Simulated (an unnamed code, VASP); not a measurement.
# Nb in VASP and in the unnamed code

```
CELL_PARAMETERS angstrom
0.00000 2.29762 1.79215
2.29762 0.00000 1.79215
2.29762 2.29762 0.00000
ATOMIC_POSITIONS crystal
Nb 0.00000 0.00000 0.00000
```

Alike in both runs: task single point; functional r2SCAN; k mesh 22 × 22 × 22; occupations gaussian, width 0.15 eV; no spin polarisation.

|  | VASP | unnamed code |
| --- | --- | --- |
| version | VASP 6.6.1 | unnamed code |
| potentials or method | VASP PAW PBE potentials, release 64 (Nb_sv) | scalar-relativistic, plane waves, PAW |
| plane-wave cutoff (eV) | 520 | 500 |
| valence electrons in the cell | 13 | 13 |

|  | VASP | unnamed code | unnamed code less VASP |
| --- | --- | --- | --- |
| gap on the k mesh at the Fermi level (eV) | none | none | - |
| pressure (GPa) | -7.3 | -7.1 | +0.19 |
| traceless stress, the component that is largest in VASP (GPa) | -6.85 | -6.88 | -0.024 |

VASP's potentials were made for PBE, not for r2SCAN. A gap of «none» marks a metal or a gap that the smearing closes.

Cost of the runs:

- unnamed code: 18 s of wall time on 1 thread of an Arm Neoverse V2, started by `dft run input.yaml --threads 1 --pin off --max-ram 2560MiB --backend cpu --events-out ev --progress --plain --runs-dir out`.

Each run was timed once on a shared host, so it is rough. A run may also have computed things that aren't shown. The unnamed code was a development build. These times show the scale of the cost.
